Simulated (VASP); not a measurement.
# TePb (Fm-3m) in VASP: vibrations by perturbation theory with LDA

Aim: the vibrations by perturbation theory of TePb with LDA.

All numbers are computed with VASP 6.6.1; they aren't measurements. Logs are shortened: lines on timing, memory, paths and dates and some standing lists are left out, and cuts for length are marked.

### Step 1. The cell of the first run

Symmetry: Fm-3m, No. 225, cubic system. The conventional cell has a = 6.360 Å, b = 6.360 Å, c = 6.360 Å, α = 90.00°, β = 90.00°, γ = 90.00°. Within 4.2 Å of Pb (site symmetry m-3m) lie 6 Te at 3.18 Å. Te (site symmetry m-3m) has 6 Pb at 3.18 Å within 4.2 Å.

### Step 2. Vibrations by perturbation theory, LDA

INCAR

```
ALGO = Normal
EDIFF = 1E-8
ENCUT = 500
GGA = CA
GGA_COMPAT = False
IBRION = 8
ISIF = 2
ISMEAR = 0
LASPH = True
LCHARG = True
LEPSILON = True
LREAL = False
LWAVE = False
NELM = 120
NSW = 1
PREC = Accurate
SIGMA = 0.01
```

KPOINTS

```
k-points
0
Gamma
  10 10 10
```

POSCAR

```
TePb
1.0
    0.0000000000      3.1801000000      3.1801000000
    3.1801000000      0.0000000000      3.1801000000
    3.1801000000      3.1801000000      0.0000000000
Pb Te
1 1
Direct
    0.0000000000      0.0000000000      0.0000000000
    0.5000000000      0.5000000000      0.5000000000
```

Potentials or basis: VASP PAW LDA potentials, release 64 (Pb_d, Te).

The run is started by

```console
> cat potpaw_LDA.64/Pb_d/POTCAR potpaw_LDA.64/Te/POTCAR > POTCAR
> mpirun -np 1 vasp_std > vasp.out
```

OUTCAR:

```text
EDIFF = 1E-8
   ENCUT = 500
   GGA = CA
   IBRION = 8
   ISIF = 2
   ISMEAR = 0
   LASPH = True
   LEPSILON = True
   LREAL = False
   NELM = 120
   NSW = 1
   PREC = Accurate

 ion  position               nearest neighbor table
   1  0.000  0.000  0.000-   2 3.18   2 3.18   2 3.18   2 3.18   2 3.18   2 3.18
   2  0.500  0.500  0.500-   1 3.18   1 3.18   1 3.18   1 3.18   1 3.18   1 3.18

  LATTYP: Found a face centered cubic cell.
 ALAT       =     6.3602000000

  Lattice vectors:

 A1 = (   0.0000000000,   3.1801000000,   3.1801000000)
 A2 = (   3.1801000000,   0.0000000000,   3.1801000000)
 A3 = (   3.1801000000,   3.1801000000,   0.0000000000)

Analysis of symmetry for initial positions (statically):
=====================================================================
 Subroutine PRICEL returns:
 Original cell was already a primitive cell.

 Routine SETGRP: Setting up the symmetry group for a
 face centered cubic supercell.

 Subroutine GETGRP returns: Found 48 space group operations
 (whereof 48 operations were pure point group operations)
 out of a pool of 48 trial point group operations.

The static configuration has the point symmetry O_h .

Analysis of symmetry for dynamics (positions and initial velocities):
=====================================================================
 Subroutine PRICEL returns:
 Original cell was already a primitive cell.

 Routine SETGRP: Setting up the symmetry group for a
 face centered cubic supercell.

 Subroutine GETGRP returns: Found 48 space group operations
 (whereof 48 operations were pure point group operations)
 out of a pool of 48 trial point group operations.

The dynamic configuration has the point symmetry O_h .

 Subroutine INISYM returns: Found 48 space group operations
 (whereof 48 operations are pure point group operations),
 and found     1 'primitive' translations

----------------------------------------------------------------------------------------

                                     Primitive cell

  volume of cell :      64.3209

  direct lattice vectors                    reciprocal lattice vectors
     0.000000000  3.180100000  3.180100000    -0.157227760  0.157227760  0.157227760
     3.180100000  0.000000000  3.180100000     0.157227760 -0.157227760  0.157227760
     3.180100000  3.180100000  0.000000000     0.157227760  0.157227760 -0.157227760

  length of vectors
     4.497340550  4.497340550  4.497340550     0.272326469  0.272326469  0.272326469

  position of ions in fractional coordinates (direct lattice)
     0.000000000  0.000000000  0.000000000
     0.500000000  0.500000000  0.500000000

  ion indices of the primitive-cell ions
   primitive index   ion index
                 1           1
                 2           2

----------------------------------------------------------------------------------------

 KPOINTS: k-points

Automatic generation of k-mesh.
 Grid dimensions read from file:
 generate k-points for:   10   10   10

 Generating k-lattice:

  Cartesian coordinates                     Fractional coordinates (reciprocal lattice)
    -0.015722776  0.015722776  0.015722776     0.100000000  0.000000000  0.000000000
     0.015722776 -0.015722776  0.015722776     0.000000000  0.100000000  0.000000000
[... 557 lines left out ...]
  ---------------------------------------------------
  free energy    TOTEN  =        -6.25954633 eV

  energy without entropy =       -6.25954633

------------------------ aborting loop because EDIFF is reached ----------------------------------------

--------------------------------------- Ionic step        2  -------------------------------------------

------------------------ aborting loop because EDIFF is reached ----------------------------------------

--------------------------------------- Ionic step        3  -------------------------------------------

------------------------ aborting loop because EDIFF is reached ----------------------------------------

 PIEZOELECTRIC TENSOR FIELD DIRECTION 3  (e Angst)
 -----------------------------------------------------------------------------
     0.01493  0.00000  0.00000           (  0.00002  0.00000  0.00000)
     0.00000  0.01493 -0.00000           (  0.00000  0.00002  0.00000)
     0.00000  0.00000 -0.01601           (  0.00000  0.00000 -0.00001)

 PIEZOELECTRIC TENSOR FIELD DIRECTION 3  (C/m^2)
 -----------------------------------------------------------------------------
     0.00372  0.00000  0.00000
     0.00000  0.00372 -0.00000
     0.00000  0.00000 -0.00399

--------------------------------------- Ionic step        4  -------------------------------------------

------------------------ aborting loop because EDIFF is reached ----------------------------------------

[... ionic steps 5 to 6 ...]

--------------------------------------- Ionic step        7  -------------------------------------------

 Free energy of the ion-electron system (eV)
  ---------------------------------------------------
  ---------------------------------------------------
  free energy    TOTEN  =        -0.04980864 eV

  energy without entropy =       -0.04980864

------------------------ aborting loop because EDIFF is reached ----------------------------------------

 INTERNAL STRAIN TENSOR  FOR ION    2  DIRECTION 1   (eV/Angst):
 -----------------------------------------------------------------------------
    -0.00405  0.00000 -0.00000
    -0.00000  0.00845  0.00000
     0.00000  0.00000  0.00845

 MACROSCOPIC STATIC DIELECTRIC TENSOR (including local field effects in DFT)
 ------------------------------------------------------
          34.770809    -0.000000     0.000000
          -0.000000    34.770809     0.000000
           0.000000     0.000000    34.770809
 ------------------------------------------------------

 PIEZOELECTRIC TENSOR (including local field effects)  for field in x, y, z        (e  Angst)
          XX          YY          ZZ          XY          YZ          ZX
  --------------------------------------------------------------------------------
  x     0.00000     0.00000     0.00000     0.00000     0.00000     0.00000
  y     0.00000     0.00000     0.00000     0.00000     0.00000     0.00000
  z     0.00000     0.00000     0.00000     0.00000     0.00000     0.00000

 PIEZOELECTRIC TENSOR (including local field effects)  for field in x, y, z        (C/m^2)
          XX          YY          ZZ          XY          YZ          ZX
  --------------------------------------------------------------------------------
  x     0.00000     0.00000     0.00000     0.00000     0.00000     0.00000
  y     0.00000     0.00000     0.00000     0.00000     0.00000     0.00000
  z     0.00000     0.00000     0.00000     0.00000     0.00000     0.00000

 BORN EFFECTIVE CHARGES (including local field effects) (in |e|, cummulative output)
 ---------------------------------------------------------------------------------
 ion    1
    1     5.98573     0.00000     0.00000
    2     0.00000     5.98573     0.00000
    3     0.00000     0.00000     5.98573
 ion    2
    1    -5.98573     0.00000     0.00000
    2     0.00000    -5.98573     0.00000
    3     0.00000     0.00000    -5.98573

 INTERNAL STRAIN TENSOR FOR ION    2 for displacements in x,y,z  (eV/Angst):
          X           Y           Z          XY          YZ          ZX
  --------------------------------------------------------------------------------
  x     0.00000     0.00000     0.00000     0.00000     0.00000     0.00000
  y     0.00000     0.00000     0.00000     0.00000     0.00000     0.00000
  z     0.00000     0.00000     0.00000     0.00000     0.00000     0.00000

 SECOND DERIVATIVES (NOT SYMMETRIZED)
 ------------------------------------
               1X          1Y          1Z          2X          2Y          2Z
  1X    -0.765141    0.000000    0.000000    0.765141    0.000000    0.000000
  1Y     0.000000   -0.765141    0.000000    0.000000    0.765141    0.000000
  1Z     0.000000    0.000000   -0.765141    0.000000    0.000000    0.765141
  2X     0.769778    0.000000    0.000000   -0.769778    0.000000    0.000000
  2Y     0.000000    0.769778    0.000000    0.000000   -0.769778    0.000000
  2Z     0.000000    0.000000    0.769778    0.000000    0.000000   -0.769778

 Eigenvectors and eigenvalues of the dynamical matrix
 ----------------------------------------------------

   1 f  =    1.541727 THz     9.686954 2PiTHz   51.426463 cm-1     6.376066 meV
             X         Y         Z           dx          dy          dz
      0.000000  0.000000  0.000000    -0.615870   -0.020103    0.000000
      3.180100  3.180100  3.180100     0.787172    0.025695    0.000000
[... 21 lines left out ...]
   6 f/i=    0.002260 THz     0.014201 2PiTHz    0.075393 cm-1     0.009348 meV
             X         Y         Z           dx          dy          dz
      0.000000  0.000000  0.000000    -0.746455    0.250344   -0.020822
      3.180100  3.180100  3.180100    -0.584013    0.195865   -0.016290

--------------------------------------------------------------------------------------------------------

 MACROSCOPIC STATIC DIELECTRIC TENSOR IONIC CONTRIBUTION
 ------------------------------------------------------
         131.338012     0.000000     0.000000
           0.000000   131.338012     0.000000
           0.000000     0.000000   131.338012
 ------------------------------------------------------

 ELASTIC MODULI CONTR FROM IONIC RELAXATION (kBar)
 Direction    XX          YY          ZZ          XY          YZ          ZX
 --------------------------------------------------------------------------------
 XX           0.0000      0.0000      0.0000      0.0000      0.0000      0.0000
 YY           0.0000      0.0000      0.0000      0.0000      0.0000      0.0000
 ZZ           0.0000      0.0000      0.0000      0.0000      0.0000      0.0000
 XY           0.0000      0.0000      0.0000      0.0000      0.0000      0.0000
 YZ           0.0000      0.0000      0.0000      0.0000      0.0000      0.0000
 ZX           0.0000      0.0000      0.0000      0.0000      0.0000      0.0000
 --------------------------------------------------------------------------------

 PIEZOELECTRIC TENSOR IONIC CONTR  for field in x, y, z        (C/m^2)
          XX          YY          ZZ          XY          YZ          ZX
  --------------------------------------------------------------------------------
  x     0.00000     0.00000     0.00000     0.00000     0.00000     0.00000
  y     0.00000     0.00000     0.00000     0.00000     0.00000     0.00000
  z     0.00000     0.00000     0.00000     0.00000     0.00000     0.00000
```

It took 11 min on 1 thread of Intel Xeon 8481C, shared host; peak memory 0.4 GiB.

What came out:

- Electronic dielectric tensor (diagonal): 34.77
- Born charges (mean of the diagonal): Pb +5.99; Te -5.99 e
- Highest phonon frequency at Γ, LO-TO splitting left out: 51 cm⁻¹

Phonon frequencies in cm⁻¹ (negative: imaginary):
```tsv
q point	frequencies
(0.000, 0.000, 0.000)	0 0 0 51 51 51
```

Electronic dielectric tensor:
```
34.77  0.00  0.00
 0.00 34.77  0.00
 0.00  0.00 34.77
```

Born effective charge tensors (e):
atom 1, Pb
```
5.99 0.00 0.00
0.00 5.99 0.00
0.00 0.00 5.99
```
atom 2, Te
```
-5.99  0.00  0.00
 0.00 -5.99  0.00
 0.00  0.00 -5.99
```

Caveat: spin-orbit coupling is left out, which moves the levels of the heavy elements.
